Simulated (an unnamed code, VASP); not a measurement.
# Two plane-wave programs on WSe2

Contents of INCAR:

```
PREC = Accurate
ENCUT = 520
EDIFF = 1E-7
ISMEAR = 0
SIGMA = 0.05
LREAL = False
LASPH = True
NELM = 100
ALGO = Normal
ISIF = 2
LWAVE = False
LCHARG = False
GGA = PE
NBANDS = 64
```

Contents of KPOINTS:

```
regular mesh
0
Gamma
  12 12 1
```

File POSCAR:

```
WSe2
1.0
    3.3206779314      0.0000000000      0.0000000000
   -1.6603389657      2.8757914463      0.0000000000
    0.0000000000      0.0000000000     37.8008551940
W Se
4 8
Direct
    0.6666666667      0.3333333333      0.9017078408
    0.6666666667      0.3333333333      0.2946354236
    0.3333333333      0.6666666667      0.7053645764
    0.3333333333      0.6666666667      0.0982921592
    0.3333333333      0.6666666667      0.9449957770
    0.3333333333      0.6666666667      0.3379184716
    0.6666666667      0.3333333333      0.7486532095
    0.6666666667      0.3333333333      0.1415801562
    0.3333333333      0.6666666667      0.8584198438
    0.3333333333      0.6666666667      0.2513467905
    0.6666666667      0.3333333333      0.6620815284
    0.6666666667      0.3333333333      0.0550042230
```

Input for the unnamed code:

```yaml
crystal:
  lattice:
    - [3.3206779314, 0.0, 0.0]
    - [-1.6603389657, 2.8757914463, 0.0]
    - [0.0, 0.0, 37.800855194]
  atoms:
    - { symbol: W, position: [0.6666666667, 0.3333333333, 0.9017078408] }
    - { symbol: W, position: [0.6666666667, 0.3333333333, 0.2946354236] }
    - { symbol: W, position: [0.3333333333, 0.6666666667, 0.7053645764] }
    - { symbol: W, position: [0.3333333333, 0.6666666667, 0.0982921592] }
    - { symbol: Se, position: [0.3333333333, 0.6666666667, 0.944995777] }
    - { symbol: Se, position: [0.3333333333, 0.6666666667, 0.3379184716] }
    - { symbol: Se, position: [0.6666666667, 0.3333333333, 0.7486532095] }
    - { symbol: Se, position: [0.6666666667, 0.3333333333, 0.1415801562] }
    - { symbol: Se, position: [0.3333333333, 0.6666666667, 0.8584198438] }
    - { symbol: Se, position: [0.3333333333, 0.6666666667, 0.2513467905] }
    - { symbol: Se, position: [0.6666666667, 0.3333333333, 0.6620815284] }
    - { symbol: Se, position: [0.6666666667, 0.3333333333, 0.055004223] }
basis:
  ecutwfc: 420
kpoints:
  mp_grid: { grid: [12, 12, 1] }
hamiltonian:
  xc: pbe
scf:
  occupations: { method: gaussian, width: 0.05 }
output:
  forces: true
  stress: true
  eigenvalues: true
```

Change from the starting cell: strain -0.0250 x Voigt [0, 0, 1, 0, 0, 0], atoms carried along.

Alike in both runs: task single point; functional PBE; k mesh 12 × 12 × 1; occupations gaussian, width 0.05 eV; no spin polarisation.

```csv
,VASP,unnamed code
version,VASP 6.6.1,unnamed code
potentials or method,"VASP PAW PBE potentials, release 64 (W_sv, Se)","scalar-relativistic, plane waves, PAW"
plane-wave cutoff (eV),520,420
valence electrons in the cell,104,184
```

VASP gave:

| Property | Result |
| --- | --- |
| gap on the k mesh at the Fermi level (eV) | 1.38 |
| least direct gap on the mesh (eV) | 1.44 |
| rms of the force components (eV/Å) | 0.377 |

What did the unnamed code give for the same quantities?

gap on the k mesh at the Fermi level (eV): 1.39; least direct gap on the mesh (eV): 1.44; rms of the force components (eV/Å): 0.353.

Atom by atom the forces differ by 0.024 eV/Å (rms over components). VASP's potentials hold 104 valence electrons a cell and the unnamed code's 184, so a difference there can come from the potentials and not from the codes.

Spin-orbit coupling is off throughout.

Time and hardware:

- unnamed code: 21 s of wall time on 4 threads of an Intel Xeon at 2.5 GHz (Skylake/Cascade Lake), started by `dft run input.yaml --threads 4 --pin off --max-ram 9216MiB --backend cpu --events-out ev --progress --plain --runs-dir out`.

Each time is that of a single run on a host shared with other jobs, which can slow it. A run may also have computed things that aren't shown. The unnamed code was a development build. These times show the scale of the cost.
